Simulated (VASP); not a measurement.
Write the native input for VASP 6.6.1 that does the following.

| Property | Result |
| --- | --- |
| Task | single point |
| Functional | PBE |
| Dispersion | D3(BJ) |
| Potentials or basis | VASP PAW PBE potentials, release 64 (Cl) |
| Cutoff | 520 eV |
| k mesh | 3 × 3 × 1 |
| Occupations | gaussian, width 0.1 eV |
| Spin | no spin polarisation |
| Dipole correction | yes |
| Further INCAR settings | ALGO = Normal; EDIFF = 1e-07; NBANDS = 14 |

The structure of Cl2 lies in POSCAR:

```
Cl
1.0
    6.3187499463      0.0000000000      0.0000000000
    0.0000000000      6.3187499463      0.0000000000
    0.0000000000      0.0000000000     22.7390624597
Cl
2
Direct
   -0.0006940716     -0.2496407005      0.6513334062
    0.4987271398      0.2501890425      0.6512688177
```

These files were run (other wordings do the same):

INCAR

```
  PREC = Accurate
  ENCUT = 520
  EDIFF = 1E-7
  ISMEAR = 0
  SIGMA = 0.1
  LREAL = False
  LASPH = True
  NELM = 80
  ALGO = Normal
  ISIF = 2
  LWAVE = False
  LCHARG = False
  LDIPOL = True
  IDIPOL = 3
  DIPOL = 0.5 0.5 0.651
  GGA = PE
  IVDW = 12
  NBANDS = 14
```

KPOINTS

```
Automatic mesh
0
Gamma
  3 3 1
```

Potentials or basis: VASP PAW PBE potentials, release 64 (Cl).

The run is started by

```console
$ cat potpaw_PBE.64/Cl/POTCAR > POTCAR
$ mpirun -np 1 vasp_std > vasp.out
```

It gave:

```json
{
  "Gap between the frontier levels": "zero (bands 7 and 8 overlap by 0.07 eV)",
  "Dispersion energy per atom": "-0.018 eV"
}
```

Wall time 90 s on 1 thread of Intel(R) Xeon(R) Platinum 8488C (Sapphire Rapids) (shared host), peak memory 0.75 GiB.
